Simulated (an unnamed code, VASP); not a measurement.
# Two plane-wave programs on WC

```
CELL_PARAMETERS angstrom
2.90050 0.00000 0.00000
-1.45025 2.51191 0.00000
0.00000 0.00000 2.82900
ATOMIC_POSITIONS crystal
W 0.17304 0.12668 0.00000
C 0.66667 0.33333 0.50000
```

Alike in both runs: task single point; functional PBE; k mesh 18 × 18 × 16; occupations gaussian, width 0.15 eV; no spin polarisation.

|  | VASP | unnamed code |
| --- | --- | --- |
| version | VASP 6.6.1 | unnamed code |
| potentials or method | VASP PAW PBE potentials, release 64 (W_sv, C) | scalar-relativistic, plane waves, PAW |
| plane-wave cutoff (eV) | 520 | 420 |
| valence electrons in the cell | 18 | 18 |

The unnamed code gave:

| Quantity | Value |
| --- | --- |
| gap on the k mesh at the Fermi level (eV) | none |
| rms of the force components (eV/Å) | 4.274 |

Estimate VASP's values.

gap on the k mesh at the Fermi level (eV): none; rms of the force components (eV/Å): 4.307.

Atom by atom the forces differ by 0.034 eV/Å (rms over components). A gap of «none» marks a metal or a gap that the smearing closes.

Neither program's run includes spin-orbit coupling.

Run times:

|  | VASP | unnamed code |
| --- | --- | --- |
| wall time | not given | 23 s |
| run on | 1 core | 1 thread |
| processor | Intel Xeon 6975P-C (Granite Rapids) | Intel Xeon Platinum 8488C (Sapphire Rapids) |
| launch command | `mpirun -np 1 vasp_std > vasp.out` | `dft run input.yaml --threads 1 --pin off --max-ram 2560MiB --backend cpu --events-out ev --progress --plain --runs-dir out` |

Each run was timed once on a shared host, so it is rough. A run may also have computed things that aren't shown. The unnamed code was a development build. These times show the scale of the cost.
